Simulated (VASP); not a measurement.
# Al18W in VASP: further runs, part 2 of 2

VASP 6.6.1. The steps go on from the part before.

### 4 Single point, PBE+D3(BJ)

Contents of INCAR:

```
PREC = Accurate ; ENCUT = 520
EDIFF = 1E-7 ; ISMEAR = 0
SIGMA = 0.1 ; LREAL = Auto
LASPH = True ; NELM = 60
ALGO = Normal ; ISIF = 2
LWAVE = False ; LCHARG = False
GGA = PE ; IVDW = 12
NBANDS = 49
```

Contents of KPOINTS:

```
regular mesh
0
Gamma
  4 3 1
```

Contents of POSCAR:

```
Al18W
1.0
    5.7275650000      0.0000000000      0.0000000000
    4.2956740000      7.4403250000      0.0000000000
    0.0000000000      0.0000000000     17.6765370000
Al W
18 1
Direct
    0.1666665958      0.1111111410      0.0565721668
    0.6666666831      0.1111111410      0.0565721668
    0.1666667458      0.4444444295      0.0565721668
    0.6666666585      0.4444444295      0.0565721668
    0.1666666204      0.7777778524      0.0565721668
    0.6666665331      0.7777778524      0.0565721668
   -0.1791599989      0.2177524503      0.1912741166
    0.3208543771      0.2208882004      0.1878566486
   -0.1737865638      0.5504344232      0.1898036363
    0.3295709785      0.5461016824      0.1917209802
   -0.1509970954      0.8818575801      0.1850674145
    0.3350704644      0.8819165829      0.1860410215
    0.0121038988      0.0102293919      0.3281644476
    0.5422094631     -0.0274841489      0.3058859323
   -0.0855338599      0.3572009287      0.3232644494
    0.4413799218      0.3149707842      0.3363231158
    0.0044307757      0.6630031618      0.3188527821
    0.4741105607      0.6788177936      0.3232026160
    0.2529059592      1.1372512625      0.4116990223
```

Potentials or basis: VASP PAW PBE potentials, release 64 (Al, W_sv).

Run with:

```sh
> cat potpaw_PBE.64/Al/POTCAR potpaw_PBE.64/W_sv/POTCAR > POTCAR
> mpirun -np 1 vasp_std > vasp.out
```

OUTCAR:

```text
PREC = Accurate
   ENCUT = 520
   EDIFF = 1E-7
   ISMEAR = 0
   LREAL = Auto
   LASPH = True
   NELM = 60
   ISIF = 2
   GGA = PE
   IVDW = 12
 IVDW          = 12

 ion  position               nearest neighbor table
   1  0.167  0.111  0.057-   8 2.81  12 2.85   2 2.86   4 2.86   6 2.86   5 2.86   3 2.86   2 2.86
                             7 2.94
   2  0.667  0.111  0.057-  11 2.84   7 2.85   1 2.86   4 2.86   3 2.86   5 2.86   6 2.86   1 2.86
                             8 2.89
   3  0.167  0.444  0.057-  10 2.86   8 2.86   4 2.86   2 2.86   1 2.86   5 2.86   4 2.86   6 2.86
                             9 2.90
   4  0.667  0.444  0.057-   9 2.84   3 2.86   2 2.86   1 2.86   6 2.86   5 2.86   3 2.86  10 2.92
                             7 2.92
   5  0.167  0.778  0.057-  11 2.76  12 2.80   6 2.86   2 2.86   1 2.86   3 2.86   4 2.86   6 2.86
                            10 2.95
   6  0.667  0.778  0.057-  12 2.82  11 2.83   5 2.86   1 2.86   2 2.86   4 2.86   5 2.86   3 2.86
                             9 2.90
   7  0.821  0.218  0.191-  15 2.79  11 2.81  10 2.82   2 2.85   8 2.85   9 2.87  13 2.88   8 2.88
                            12 2.92   4 2.92   1 2.94  16 3.19
   8  0.321  0.221  0.188-  14 2.79   1 2.81  10 2.82   9 2.83   7 2.85   3 2.86  12 2.87   7 2.88
                             2 2.89  16 2.93  11 2.97  15 3.13
   9  0.826  0.550  0.190-  15 2.78  12 2.83   8 2.83   4 2.84  17 2.86  10 2.86  10 2.86   7 2.87
[... 4 lines left out ...]
                             9 2.92  12 2.94   8 2.97  13 3.09
  12  0.335  0.882  0.186-  14 2.72  11 2.78   5 2.80   6 2.82   9 2.83   1 2.85  18 2.86   8 2.87
                            10 2.90   7 2.92  11 2.94  13 2.98
  13  0.012  0.010  0.328-  19 2.60  15 2.75  18 2.75   7 2.88  14 2.89  14 2.91  12 2.98  16 3.00
                            17 3.01  11 3.09
  14  0.542  0.973  0.306-  19 2.43  11 2.62  17 2.66  12 2.72  16 2.75  18 2.76   8 2.79  13 2.89
                            13 2.91
  15  0.914  0.357  0.323-  19 2.47  18 2.65  13 2.75   9 2.78   7 2.79  16 2.86  16 2.92  17 2.92
                             8 3.13
  16  0.441  0.315  0.336-  19 2.63  14 2.75  17 2.80  15 2.86  15 2.92   8 2.93  13 3.00  10 3.10
                             7 3.19  18 3.23
  17  0.004  0.663  0.319-  14 2.66  18 2.76  10 2.77  16 2.80   9 2.86  11 2.87  15 2.92  18 2.97
                            13 3.01
  18  0.474  0.679  0.323-  15 2.65  13 2.75  14 2.76  17 2.76  12 2.86  10 2.89   9 2.94  17 2.97
                            16 3.23
  19  0.253  0.137  0.412-  14 2.43  15 2.47  13 2.60  16 2.63

  LATTYP: Found a simple monoclinic cell.
[... 188 lines left out ...]
 maximum number of plane-waves:     20302
 NGX is ok and might be reduce to    48

 number of electron      67.9999999 magnetization

 Free energy of the ion-electron system (eV)
  ---------------------------------------------------
  ext. energy  EPLUGINS =         0.00000000
  ---------------------------------------------------
  free energy    TOTEN  =       -71.67571268 eV

  energy without entropy =      -71.61530281  energy(sigma->0) =      -71.64550774

 E-fermi :   1.1845     XC(G=0):  -5.4282

 val. band max:        1.1764783411   @ k =   0.0000   0.3333   0.0000
 cond. band min:       1.2060159895   @ k =   0.0000   0.0000   0.0000
 fundamental gap:      0.0295376484
 Fermi energy:         1.1844504218

 k-point     1 :       0.0000    0.0000    0.0000
  band No.  band energies     occupation
      1     -72.2017      2.00000
      2     -36.5489      2.00000
      3     -36.4713      2.00000
      4     -36.4057      2.00000
      5      -9.2781      2.00000
      6      -7.6377      2.00000
[... 332 lines left out ...]
     45       3.3178      0.00000
     46       3.4641      0.00000
 [bands above 46 left out]

------------------------ aborting loop because EDIFF is reached ----------------------------------------

 Edisp (eV)   -4.59275

 E8    (eV) :    -2.1520

  FORCE on cell =-STRESS in cart. coord.  units (eV):
  Direction    XX          YY          ZZ          XY          YZ          ZX
  --------------------------------------------------------------------------------------
  -------------------------------------------------------------------------------------
  Total     -10.45020   -10.51707    -0.59472    -3.35192     0.94144     0.37943
  in kB     -22.22675   -22.36898    -1.26492    -7.12927     2.00236     0.80701
  external pressure =      -15.29 kB  Pullay stress =        0.00 kB

 VOLUME and BASIS-vectors are now :
 -----------------------------------------------------------------------------
  energy-cutoff  :      520.00
  volume of cell :      753.28
      direct lattice vectors                 reciprocal lattice vectors
     5.727565000  0.000000000  0.000000000     0.174594265 -0.100802054  0.000000000
     4.295674000  7.440325000  0.000000000     0.000000000  0.134402731  0.000000000
     0.000000000  0.000000000 17.676537000     0.000000000  0.000000000  0.056572167

 POSITION                                       TOTAL-FORCE (eV/Angst)
 -----------------------------------------------------------------------------------
      1.43189      0.82670      1.00000         0.025604     -0.011439      0.016412
      4.29567      0.82670      1.00000        -0.006723      0.048805     -0.009220
      2.86378      3.30681      1.00000         0.007679      0.035406      0.046676
      5.72757      3.30681      1.00000        -0.071489     -0.007296      0.081130
      4.29567      5.78692      1.00000         0.084309     -0.130488     -0.023393
      7.15946      5.78692      1.00000        -0.069672     -0.044004     -0.000153
[... 11 lines left out ...]
      5.63148      5.05063      5.71310        -0.026558     -0.048253     -0.097655
      2.03812      1.02119      7.27741         0.091425      0.180749     -0.002684
 -----------------------------------------------------------------------------------
    total drift:                                0.002171      0.002603      0.001284

  FREE ENERGIE OF THE ION-ELECTRON SYSTEM (eV)
  ---------------------------------------------------
  free  energy   TOTEN  =       -76.2684581330 eV

  energy  without entropy=      -76.2080482713  energy(sigma->0) =      -76.23825320
```

OSZICAR:

```text
N       E                     dE             d eps       ncg     rms          rms(c)
DAV:   1     0.222376153524E+03    0.22238E+03   -0.25380E+04   790   0.103E+03
DAV:   2    -0.571343744945E+02   -0.27951E+03   -0.26438E+03   830   0.179E+02
DAV:   3    -0.764280294336E+02   -0.19294E+02   -0.18297E+02   948   0.409E+01
[... 18 lines left out ...]
DAV:  22    -0.716757075021E+02   -0.12917E-04   -0.19904E-06   746   0.455E-03    0.106E-03
DAV:  23    -0.716757115166E+02   -0.40146E-05   -0.56533E-07   684   0.193E-03    0.845E-04
DAV:  24    -0.716757122618E+02   -0.74514E-06   -0.11256E-07   636   0.798E-04    0.246E-04
DAV:  25    -0.716757126046E+02   -0.34284E-06   -0.77328E-08   540   0.543E-04    0.179E-04
DAV:  26    -0.716757126751E+02   -0.70454E-07   -0.11967E-08   596   0.295E-04
   1 F= -.76268458E+02 E0= -.76238253E+02  d E =-.604099E-01
```

It used 430 s of CPU time on 1 thread of AMD EPYC 9R45 96-Core Processor (Zen 5) (shared host).

What came out:

* Free energy: -76.2685 eV
* Largest force: 0.203 eV/Å
* Band gap on the k mesh: zero (bands 34 and 35 overlap by 0.22 eV)
* Dispersion energy per atom: -0.242 eV

Forces in eV/Å, atoms in the order of the input:
```
Al   0.026 -0.011  0.016
Al  -0.007  0.049 -0.009
Al   0.008  0.035  0.047
Al  -0.071 -0.007  0.081
Al   0.084 -0.130 -0.023
Al  -0.070 -0.044  0.000
Al  -0.011 -0.014  0.002
Al  -0.009 -0.016  0.015
Al   0.000 -0.004 -0.040
Al  -0.014 -0.012 -0.023
Al  -0.005  0.001  0.004
Al   0.000 -0.008  0.007
Al   0.045  0.018  0.044
Al  -0.002 -0.039  0.037
Al  -0.027  0.047 -0.051
Al  -0.018 -0.005  0.018
Al   0.007  0.008 -0.025
Al  -0.027 -0.048 -0.098
W    0.091  0.181 -0.003
```

Levels at points of the mesh, in eV from the Fermi level:
```
           k point  band 31  band 32  band 33  band 34  band 35  band 36  band 37  band 38
(0.00, 0.00, 0.00)    -0.73    -0.58    -0.54    -0.31     0.02     0.10     0.39     0.46
(0.50, 0.00, 0.00)    -0.82    -0.75    -0.27    -0.11     0.17     0.49     0.59     1.01
```

Caveat: there is no dipole correction, which matters where the two faces differ; spin-orbit coupling is left out, which moves the levels of the heavy elements.

### 5 Summary

| cell | gap on the mesh (eV) | largest force (eV/Å) |
| --- | --- | --- |
| as given, atomic positions A | none | 0.22 |
| as given, atomic positions B | none | 0.25 |
| as given, atomic positions C | none | 0.20 |

Alike in all rows: task single point; level PBE+D3(BJ); potentials or basis VASP PAW PBE potentials, release 64 (Al, W_sv); no spin polarisation; k mesh 4 × 3 × 1; cutoff (eV) 520; smearing gaussian 0.1 eV.

Caveats: there is no dipole correction, which matters where the two faces differ; spin-orbit coupling is left out, which moves the levels of the heavy elements.

Absolute energies hang on the potentials; compare differences alone.

The gap in the log of VASP goes by the Fermi energy; the results here count the filled bands.